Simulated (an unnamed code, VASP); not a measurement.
**Two plane-wave programs on C**

Contents of INCAR:

```
SYSTEM = C
ALGO = Normal
EDIFF = 1E-7
EDIFFG = -0.04
ENCUT = 600
GGA = PE
IBRION = 2
ISIF = 3
ISMEAR = 0
LASPH = .TRUE.
LCHARG = .FALSE.
LREAL = .FALSE.
LWAVE = .FALSE.
NELM = 100
NSW = 90
PREC = Accurate
SIGMA = 0.1
```

File KPOINTS:

```
k-points
0
G
  12 12 8
  0 0 0
```

POSCAR

```
C
1.0
    2.3136744700      0.0000000000      0.0000000000
   -1.1568372400      2.0037008700      0.0000000000
    0.0000000000      0.0000000000      2.4702876700
C
2
Direct
    0.6666666700      0.3333333300      0.3532462500
    0.3333333300      0.6666666700      0.6467537500
```

Input for the unnamed code:

```yaml
crystal:
  lattice:
    - [2.31367447, 0.0, 0.0]
    - [-1.15683724, 2.00370087, 0.0]
    - [0.0, 0.0, 2.47028767]
  atoms:
    - { symbol: C, position: [0.66666667, 0.33333333, 0.35324625] }
    - { symbol: C, position: [0.33333333, 0.66666667, 0.64675375] }
basis:
  ecutwfc: 420
kpoints:
  mp_grid: { grid: [12, 12, 8] }
hamiltonian:
  xc: pbe
scf:
  occupations: { method: gaussian, width: 0.1 }
  lower_state_search: "off"
output:
  forces: true
  stress: true
  eigenvalues: true
relax:
  adjacent_minimum: "off"
  f_tol: 0.04
  max_steps: 70
  cell: { stress_tol: 0.4 }
```

Alike in both runs: task relaxation of cell and atoms; functional PBE; k mesh 12 × 12 × 8; occupations gaussian, width 0.1 eV; no spin polarisation.

```csv
,VASP,unnamed code
version,VASP 6.6.1,unnamed code
potentials or method,"VASP PAW PBE potentials, release 64 (C), cutoff 600 eV","scalar-relativistic, plane waves, PAW"
valence electrons in the cell,8,8
```

```tsv
	VASP	unnamed code	unnamed code less VASP
gap on the k mesh at the Fermi level, each at its own relaxed structure (eV)	none	none	-
relaxed volume (Å³/atom)	8.91	10.58	+1.666
relaxed length of the cell vector where the two differ most in proportion (Å)	3.385	4.015	+0.6299
```

A gap of «none» marks a metal or a gap that the smearing closes. One of these differences is far larger than is usual between the two programs; its cause wasn't traced.

Noted on VASP's run: the volume moved by over 15 %.

How long it took:

- unnamed code: 53 s of wall time on 1 thread of an Arm Neoverse N1, started by `dft run input.yaml --threads 1 --pin off --max-ram 2560MiB --backend cpu --events-out ev --progress --plain --runs-dir out`.

Each run was timed once on a shared host, so it is rough. The unnamed code's time covers its whole relaxation, of 22 steps. The unnamed code was a development build. These times show the scale of the cost.
